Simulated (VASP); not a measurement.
# Os (Fm-3m) in VASP: single point with PBE

Aim: the single point of Os with PBE.

Program: VASP 6.6.1. These are calculated values, not measurements. Logs are shortened: lines on timing, memory, paths and dates and some standing lists are left out, and cuts for length are marked.

## (1) The cell of the first run

Symmetry: Fm-3m, No. 225, cubic system. Conventional cell: a = 3.856 Å, b = 3.856 Å, c = 3.856 Å, α = 90.00°, β = 90.00°, γ = 90.00°. Os (site symmetry m-3m) has 12 Os at 2.73 Å within 3.6 Å.

This isn't the form of Os at room conditions, which is hcp.

## (2) Single point, PBE

File POSCAR:

```
Os
1.0
    0.0000000000      1.9278290434      1.9278290434
    1.9278290434      0.0000000000      1.9278290434
    1.9278290434      1.9278290434      0.0000000000
Os
1
Direct
    0.0000000000      0.0000000000      0.0000000000
```

File INCAR.step1:

```
PREC     = Accurate       # precision mode
ENCUT    = 520            # plane-wave cutoff, eV
EDIFF    = 1E-6           # SCF threshold, eV
ISMEAR   = 0              # smearing method
SIGMA    = 0.05           # smearing width, eV
LREAL    = False          # projectors in reciprocal space
LASPH    = True           # aspherical terms in the spheres
NELM     = 120            # most SCF steps
ALGO     = Normal         # electronic algorithm
ISIF     = 2              # what is computed and relaxed
LWAVE    = False          # write WAVECAR
LCHARG   = True           # write CHGCAR
LMAXMIX  = 4              # l up to which the mixer works
GGA      = PE             # functional
NBANDS   = 10             # bands
GGA_COMPAT= False        
NEDOS    = 2001           # points of the DOS
LORBIT   = 11             # projections on sites
```

File KPOINTS.step1:

```
Automatic mesh
0
Gamma
  18 18 18
```

File INCAR.step2:

```
PREC     = Accurate       # precision mode
ENCUT    = 520            # plane-wave cutoff, eV
EDIFF    = 1E-6           # SCF threshold, eV
ISMEAR   = -5             # smearing method
SIGMA    = 0.05           # smearing width, eV
LREAL    = False          # projectors in reciprocal space
LASPH    = True           # aspherical terms in the spheres
NELM     = 120            # most SCF steps
ALGO     = Normal         # electronic algorithm
ISIF     = 2              # what is computed and relaxed
LWAVE    = False          # write WAVECAR
LCHARG   = False          # write CHGCAR
LMAXMIX  = 4              # l up to which the mixer works
GGA      = PE             # functional
LORBIT   = 10             # projections on sites
NBANDS   = 10             # bands
NEDOS    = 1001           # points of the DOS
ICHARG   = 11             # starting density
GGA_COMPAT= False
```

File KPOINTS.step2:

```
Automatic mesh
0
Gamma
  27 27 27
```

Potentials or basis: VASP PAW PBE potentials, release 64 (Os).

The run is started by

```console
$ cat potpaw_PBE.64/Os/POTCAR > POTCAR
$ cp INCAR.step1 INCAR
$ cp KPOINTS.step1 KPOINTS
$ mpirun -np 1 vasp_std > vasp.out
$ cp INCAR.step2 INCAR
$ cp KPOINTS.step2 KPOINTS
$ mpirun -np 1 vasp_std > vasp.out
```

OUTCAR:

```text
PREC = Accurate
   ENCUT = 520
   EDIFF = 1E-6
   ISMEAR = -5
   LREAL = False
   LASPH = True
   NELM = 120
   ISIF = 2
   GGA = PE
   LORBIT = 10
   ICHARG = 11

 ion  position               nearest neighbor table
   1  0.000  0.000  0.000-

  LATTYP: Found a face centered cubic cell.
 ALAT       =     3.8556580868

  Lattice vectors:

 A1 = (   0.0000000000,   1.9278290434,   1.9278290434)
 A2 = (   1.9278290434,   0.0000000000,   1.9278290434)
 A3 = (   1.9278290434,   1.9278290434,   0.0000000000)

Analysis of symmetry for initial positions (statically):
=====================================================================
 Subroutine PRICEL returns:
 Original cell was already a primitive cell.

 Routine SETGRP: Setting up the symmetry group for a
 face centered cubic supercell.

 Subroutine GETGRP returns: Found 48 space group operations
 (whereof 48 operations were pure point group operations)
 out of a pool of 48 trial point group operations.

The static configuration has the point symmetry O_h .

Analysis of symmetry for dynamics (positions and initial velocities):
=====================================================================
 Subroutine PRICEL returns:
 Original cell was already a primitive cell.

 Routine SETGRP: Setting up the symmetry group for a
 face centered cubic supercell.

 Subroutine GETGRP returns: Found 48 space group operations
 (whereof 48 operations were pure point group operations)
 out of a pool of 48 trial point group operations.

The dynamic configuration has the point symmetry O_h .

 Subroutine INISYM returns: Found 48 space group operations
 (whereof 48 operations are pure point group operations),
 and found     1 'primitive' translations

----------------------------------------------------------------------------------------

                                     Primitive cell

  volume of cell :      14.3296

  direct lattice vectors                    reciprocal lattice vectors
     0.000000000  1.927829043  1.927829043    -0.259359097  0.259359097  0.259359097
     1.927829043  0.000000000  1.927829043     0.259359097 -0.259359097  0.259359097
     1.927829043  1.927829043  0.000000000     0.259359097  0.259359097 -0.259359097

  length of vectors
     2.726361979  2.726361979  2.726361979     0.449223134  0.449223134  0.449223134

  position of ions in fractional coordinates (direct lattice)
     0.000000000  0.000000000  0.000000000

  ion indices of the primitive-cell ions
   primitive index   ion index
                 1           1

----------------------------------------------------------------------------------------

 KPOINTS: Automatic mesh

Automatic generation of k-mesh.
 Grid dimensions read from file:
 generate k-points for:   27   27   27

 Generating k-lattice:

  Cartesian coordinates                     Fractional coordinates (reciprocal lattice)
    -0.009605892  0.009605892  0.009605892     0.037037037  0.000000000  0.000000000
     0.009605892 -0.009605892  0.009605892     0.000000000  0.037037037  0.000000000
     0.009605892  0.009605892 -0.009605892     0.000000000  0.000000000  0.037037037

  Length of vectors
     0.016637894  0.016637894  0.016637894

  Shift w.r.t. Gamma in fractional coordinates (k-lattice)
     0.000000000  0.000000000  0.000000000

 TETIRR: Found   2653 inequivalent tetrahedra from   118098

 Subroutine IBZKPT returns following result:
 ===========================================

 Found    560 irreducible k-points:

 Following reciprocal coordinates:
            Coordinates               Weight
  0.000000  0.000000  0.000000      1.000000
  0.037037  0.000000  0.000000      8.000000
  0.074074  0.000000  0.000000      8.000000
  0.111111  0.000000  0.000000      8.000000
  0.148148  0.000000  0.000000      8.000000
  0.185185  0.000000  0.000000      8.000000
[... 16 lines left out ...]
  0.333333  0.037037  0.000000     24.000000
  0.370370  0.037037  0.000000     24.000000
 [... further k-points ...]
   k-points           NKPTS =    560   k-points in BZ     NKDIM =    560   number of bands    NBANDS=     10
   number of dos      NEDOS =   1001   number of ions     NIONS =      1
   total plane-waves  NPLWV =   8000
   dimension x,y,z NGX =    20 NGY =   20 NGZ =   20
   dimension x,y,z NGXF=    40 NGYF=   40 NGZF=   40
   ions per type =               1
   NGX,Y,Z   is equivalent  to a cutoff of  12.20, 12.20, 12.20 a.u.
   NGXF,Y,Z  is equivalent  to a cutoff of  24.39, 24.39, 24.39 a.u.
 SYSTEM =  unknown system
   PREC   = accura    normal or accurate (medium, high low for compatibility)
   ISTART =      0    job   : 0-new  1-cont  2-samecut
   ICHARG =     11    charge: 1-file 2-atom 10-const
   ISPIN  =      1    spin polarized calculation?
   LNONCOLLINEAR =      F non collinear calculations
   LSORBIT =      F    spin-orbit coupling
   LASPH  =      T    aspherical Exc in radial PAW
   ENCUT  =  520.0 eV  38.22 Ry    6.18 a.u.   5.07  5.07  5.07*2*pi/ulx,y,z
   NELM   =    120;   NELMIN=  2; NELMDL=  0     # of ELM steps
   EDIFF  = 0.1E-05   stopping-criterion for ELM
   LREAL  =      F    real-space projection
   EDIFFG = 0.1E-04   stopping-criterion for IOM
   NSW    =      0    number of steps for IOM
   IBRION =     -1    ionic relax: 0-MD 1-quasi-New 2-CG
   NFREE  =      0    steps in history (QN), initial steepest desc. (CG)
   ISIF   =      2    stress and relaxation
   ISYM   =      2    0-nonsym 1-usesym 2-fastsym
   POTIM  = 0.5000    time-step for ionic-motion
   TEBEG  =    0.0;   TEEND  =   0.0 temperature during run
   PSTRESS=    0.0 pullay stress
   NELECT =       8.0000    total number of electrons
   NUPDOWN=      -1.0000    fix difference up-down
   EMIN   =  10.00;   EMAX   =-10.00  energy-range for DOS
   EFERMI =   0.00;   METHOD = LEGACY
   ISMEAR =    -5;   SIGMA  =   0.05  broadening in eV -4-tet -1-fermi 0-gaus
   EFERMI_NEDOS =   21; number of points for ismear=-14 and -15
   IALGO  =     38    algorithm
   IMIX   =      4    mixing-type and parameters
     AMIX     =   0.40;   BMIX     =  1.00
     AMIX_MAG =   1.60;   BMIX_MAG =  1.00
  volume/ion in A,a.u.               =      14.33        96.70
  Fermi-wavevector in a.u.,A,eV,Ry     =   1.348010  2.547369 24.723552  1.817130
  Thomas-Fermi vector in A             =   2.475713
   LORBIT       =     10    0 simple, 1 ext, 2 COOP (PROOUT), +10 PAW based schemes
   GGA     = PE    functional components
   LHFCALC =     F    Hartree Fock is set to
   AEXX    =    0.0000 exact exchange contribution
   IVDW    =     0    specifies the selected vdW correction
   LEPSILON=     F    determine dielectric tensor
   LRPA    =     F    only Hartree local field effects (RPA)
 non-spin polarized calculation
 Fermi weights with tetrahedron method with Bloechl corrections
  energy-cutoff  :      520.00
  volume of cell :       14.33
 maximum number of plane-waves:       395

 number of electron       8.0000000 magnetization

 Free energy of the ion-electron system (eV)
  ---------------------------------------------------
  ext. energy  EPLUGINS =         0.00000000
  ---------------------------------------------------
  free energy    TOTEN  =       -11.11142035 eV

  energy without entropy =      -11.11142035  energy(sigma->0) =      -11.11142035

 E-fermi :   9.0030     XC(G=0): -13.9177

 val. band max:        9.0537739408   @ k =   0.4815   0.3333   0.1481
 cond. band min:       8.9721585651   @ k =  -0.2222   0.2593   0.0741
 fundamental gap:     -0.0816153757
 Fermi energy:         9.0030319691

 k-point     1 :       0.0000    0.0000    0.0000
  band No.  band energies     occupation
      1      -1.6208      2.00000
      2       6.0906      2.00000
      3       6.0906      2.00000
      4       6.0906      2.00000
      5       9.0303      0.01111
      6       9.0303      0.00000
      7      23.2570      0.00000
      8      28.9333      0.00000
      9      28.9333      0.00000
     10      28.9334      0.00000

 k-point     2 :       0.0370    0.0000    0.0000
  band No.  band energies     occupation
      1      -1.5577      2.00000
      2       6.0517      2.00000
      3       6.1198      2.00000
      4       6.1198      2.00000
      5       9.0089      1.62677
      6       9.0089      0.13430
      7      23.3751      0.00000
      8      28.5654      0.00000
      9      29.0445      0.00000
     10      29.0445      0.00000

 k-point     3 :       0.0741    0.0000    0.0000
  band No.  band energies     occupation
      1      -1.3713      2.00000
      2       5.9425      2.00000
      3       6.2026      2.00000
      4       6.2026      2.00000
      5       8.9518      1.99948
      6       8.9518      1.68680
      7      23.7170      0.00000
      8      27.7329      0.00000
      9      29.3735      0.00000
     10      29.3735      0.00000

 k-point     4 :       0.1111    0.0000    0.0000
  band No.  band energies     occupation
      1      -1.0707      2.00000
      2       5.7842      2.00000
      3       6.3237      2.00000
      4       6.3237      2.00000
      5       8.8810      2.00000
      6       8.8810      2.64533
      7      24.2400      0.00000
      8      26.7683      0.00000
      9      29.9080      0.00000
     10      29.9080      0.00000

 k-point     5 :       0.1481    0.0000    0.0000
  band No.  band energies     occupation
      1      -0.6729      2.00000
      2       5.6100      2.00000
      3       6.4546      2.00000
      4       6.4546      2.00000
      5       8.8344      2.00000
      6       8.8344      2.59398
      7      24.8068      0.00000
      8      25.8830      0.00000
      9      30.6283      0.00000
     10      30.6283      0.00000

 k-point     6 :       0.1852    0.0000    0.0000
  band No.  band energies     occupation
      1      -0.2057      2.00000
      2       5.4624      2.00000
      3       6.5538      2.00000
      4       6.5538      2.00000
      5       8.8622      1.99993
      6       8.8622      1.57543
      7      24.5807      0.00000
      8      25.8508      0.00000
      9      31.5077      0.00000
     10      31.5077      0.00000
[... 183 lines left out ...]
 k-point    21 :       0.2593    0.0370    0.0000
  band No.  band energies     occupation
      1       0.6557      2.00000
      2       5.3564      2.00000
      3       6.5464      2.00000
      4       6.6099      2.00000
      5       8.9299      1.63141
      6       9.4631      0.00000
      7      23.2321      0.00000
      8      26.4591      0.00000
      9      32.3591      0.00000
     10      32.8891      0.00000

 k-point    22 :       0.2963    0.0370    0.0000
  band No.  band energies     occupation
      1       1.0589      2.00000
      2       5.5536      2.00000
      3       6.4301      2.00000
      4       6.5249      2.00000
      5       9.3067     -0.15646
      6       9.8060      0.00000
      7      22.3461      0.00000
      8      26.0685      0.00000
      9      32.5679      0.00000
     10      33.0462      0.00000

 k-point    23 :       0.3333    0.0370    0.0000
  band No.  band energies     occupation
      1       1.3367      2.00000
      2       5.9678      2.00000
      3       6.2862      2.00000
      4       6.4044      2.00000
      5       9.7640      0.00000
      6      10.2031      0.00000
      7      21.4251      0.00000
      8      25.2583      0.00000
      9      31.8305      0.00000
     10      32.8437      0.00000

 k-point    24 :       0.3704    0.0370    0.0000
  band No.  band energies     occupation
      1       1.4869      2.00000
      2       6.1443      2.00000
      3       6.2752      2.00000
      4       6.5727      2.00000
      5      10.2551      0.00000
      6      10.6056      0.00000
      7      20.4436      0.00000
      8      24.3982      0.00000
      9      30.8571      0.00000
     10      31.7957      0.00000

 [... further k-points ...]
[... 5 lines left out ...]
  --------------------------------------------------------------------------------------
  -------------------------------------------------------------------------------------
  Total       -0.0138934     -0.0138934     -0.0138934      0.0000000      0.0000000      0.0000000
  in kB       -1.5534044     -1.5534044     -1.5534044      0.0000000      0.0000000      0.0000000
  external PRESSURE =      -1.5534044 kB  Pullay stress =       0.0000000 kB

 VOLUME and BASIS-vectors are now :
 -----------------------------------------------------------------------------
  energy-cutoff  :      520.00
  volume of cell :       14.33
      direct lattice vectors                 reciprocal lattice vectors
     0.000000000  1.927829043  1.927829043    -0.259359097  0.259359097  0.259359097
     1.927829043  0.000000000  1.927829043     0.259359097 -0.259359097  0.259359097
     1.927829043  1.927829043  0.000000000     0.259359097  0.259359097 -0.259359097

 POSITION                                       TOTAL-FORCE (eV/Angst)
 -----------------------------------------------------------------------------------
      0.00000      0.00000      0.00000        -0.000000      0.000000      0.000000
 -----------------------------------------------------------------------------------
    total drift:                               -0.000000      0.000000      0.000000

  FREE ENERGIE OF THE ION-ELECTRON SYSTEM (eV)
  ---------------------------------------------------
  free  energy   TOTEN  =       -11.1114203480 eV

  energy  without entropy=      -11.1114203480  energy(sigma->0) =      -11.11142035

 total charge

# of ion       s       p       d       tot
------------------------------------------
    1        0.657   0.744   5.993   7.394
```

It took 31 s on 1 thread of Intel Xeon Platinum 8375C at 2.90GHz (Ice Lake), shared host; peak memory 0.19 GiB.

What came out:

| Property | Result |
| --- | --- |
| Valence electrons inside the program's atomic spheres | Os 7.39 |

Levels at points of the mesh, in eV from the Fermi level:
```tsv
k point	band 1	band 2	band 3	band 4	band 5	band 6	band 7	band 8
(0.00, 0.00, 0.00)	-10.62	-2.91	-2.91	-2.91	0.03	0.03	14.25	19.93
```

Caveat: spin-orbit coupling is left out, which moves the levels of the heavy elements.
